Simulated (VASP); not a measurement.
## EuS: single point with PBE

EuS:

```xyz
2
Lattice="0.0000 2.9250 2.9250 2.9250 0.0000 2.9250 2.9250 2.9250 0.0000" Properties=species:S:1:pos:R:3 pbc="T T T"
Eu    0.0000    0.0000    0.0000
S     2.9250    2.9250    2.9250
```

| Property | Result |
| --- | --- |
| Program | VASP 6.6.1 |
| Task | single point |
| Functional | PBE |
| Potentials or basis | VASP PAW PBE potentials, release 64 (Eu, S) |
| Cutoff | 600 eV |
| k mesh | 16 × 16 × 16 |
| Occupations | gaussian, width 0.1 eV |
| Spin | collinear spin, ferromagnetic start |
| Starting moments | [7.41, 0.0] μB |

```yaml
Pressure: -0.2 GPa
Band_gap_on_the_k_mesh: zero (filled and empty bands overlap)
Net_moment: 6.96 μB per cell
Site_moments: Eu +6.57; S -0.07 μB
Valence_electrons_inside_the_program's_atomic_spheres: Eu 14.76; S 3.76
```

Levels at points of the mesh, in eV from the Fermi level:
Spin up:
| k point | band 12 | band 13 | band 14 | band 15 | band 16 | band 17 | band 18 | band 19 |
| --- | --- | --- | --- | --- | --- | --- | --- | --- |
| (0.00, 0.00, 0.00) | -0.25 | 0.11 | 0.11 | 0.11 | 1.03 | 1.03 | 1.03 | 1.11 |
| (0.50, 0.00, 0.00) | -0.30 | -0.30 | -0.26 | -0.25 | 3.10 | 3.39 | 3.80 | 3.80 |
| (0.50, 0.50, 0.00) | -0.32 | -0.32 | -0.27 | -0.06 | -0.06 | 3.17 | 3.53 | 4.80 |
Spin down:
| k point | band 5 | band 6 | band 7 | band 8 | band 9 | band 10 | band 11 | band 12 |
| --- | --- | --- | --- | --- | --- | --- | --- | --- |
| (0.00, 0.00, 0.00) | -13.60 | -2.62 | -2.62 | -2.62 | 1.76 | 1.81 | 1.81 | 1.81 |
| (0.50, 0.00, 0.00) | -12.47 | -5.29 | -3.86 | -3.86 | 2.91 | 4.06 | 4.06 | 4.22 |
| (0.50, 0.50, 0.00) | -13.23 | -3.74 | -2.96 | -2.96 | -0.28 | 4.03 | 4.24 | 4.26 |

Wall time 9.1 min on 1 thread of Intel(R) Xeon(R) Platinum 8259CL CPU @ 2.50GHz (Skylake/Cascade Lake), on a shared host, peak memory 0.49 GiB.

Caveat: spin-orbit coupling is left out, which moves the levels of the heavy elements; a cell with one magnetic atom can't hold antiferromagnetic order, which such compounds often take; without U or exact exchange the f levels are misplaced, which can close gaps and shift moments and volumes. With open d or f shells a metallic result of PBE can be an artefact of self-interaction; +U or a hybrid may open a gap.
